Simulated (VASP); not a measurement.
SiNi, 8 atoms in the cell. Symmetry: P2_13, No. 198, cubic system. The conventional cell has a = 4.497 Å, b = 4.497 Å, c = 4.497 Å, α = 90.00°, β = 90.00°, γ = 90.00°. Si (site symmetry 3) has 7 Ni at 2.23 to 2.47 Å and 6 Si at 2.76 Å within 3.0 Å. Within 3.0 Å of Ni (site symmetry 3) lie 7 Si at 2.23 to 2.47 Å and 6 Ni at 2.77 Å. 

- Program: VASP 6.6.1
- Task: relaxation of cell and atoms
- Functional: PBEsol
- Potentials or basis: VASP PAW PBE potentials, release 64 (Si, Ni)
- Cutoff: 600 eV
- k mesh: 4 × 4 × 4
- Occupations: fermi-dirac, width 0.05 eV
- Spin: collinear spin, ferromagnetic start
- Starting moments: [0.0, 0.0, 0.0, 0.0, 1.5, 1.5, 1.5, 1.5] μB
- Dipole correction: no
- Further INCAR settings: ALGO = Normal; EDIFF = 1e-07; IBRION = 2; EDIFFG = -0.05; NSW = 80; ISIF = 3

Potentials or basis: VASP PAW PBE potentials, release 64 (Si, Ni).

Command:

```bash
$ cat potpaw_PBE.64/Si/POTCAR potpaw_PBE.64/Ni/POTCAR > POTCAR
$ mpirun -np 1 vasp_std > vasp.out
```

Hardware: 1 thread of Oxide Virtual Turin-like Processor, on a shared host.

Question: Estimate the wall time of this run.

Answer: It took 15 min on 1 thread of Oxide Virtual Turin-like Processor, with other jobs on the host, peak memory 0.25 GiB. Counts: scf iterations 75, k points 11, ion steps 7.
